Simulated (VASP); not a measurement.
CrTe2, 3 atoms in the cell. The cell holds a slab with vacuum, 3 atoms: a = 3.486 Å, b = 3.486 Å, c = 31.045 Å, α = 90.00°, β = 90.00°, γ = 120.00°. 

| Property | Result |
| --- | --- |
| Program | VASP 6.6.1 |
| Task | single point |
| Functional | PBE |
| Potentials or basis | VASP PAW PBE potentials, release 64 (Cr_pv, Te) |
| Cutoff | 400 eV |
| k mesh | 12 × 12 × 1 |
| Occupations | gaussian, width 0.01 eV |
| Spin | no spin polarisation |
| Dipole correction | yes |
| Further INCAR settings | ALGO = Normal; EDIFF = 1e-06; NBANDS = 19; NELMDL = -8 |

Potentials or basis: VASP PAW PBE potentials, release 64 (Cr_pv, Te).

Launch:

```sh
$ cat potpaw_PBE.64/Cr_pv/POTCAR potpaw_PBE.64/Te/POTCAR > POTCAR
$ mpirun -np 1 vasp_std > vasp.out
```

Hardware: 1 thread of Intel(R) Xeon(R) Processor (Emerald Rapids), with other jobs on the host.

Problem. Estimate the wall time of this run.

Solution. Run time: 2.1 min on 1 thread of Intel(R) Xeon(R) Processor (Emerald Rapids), with other jobs on the host, peak memory 0.38 GiB. Counts: scf iterations 26, k points 19.
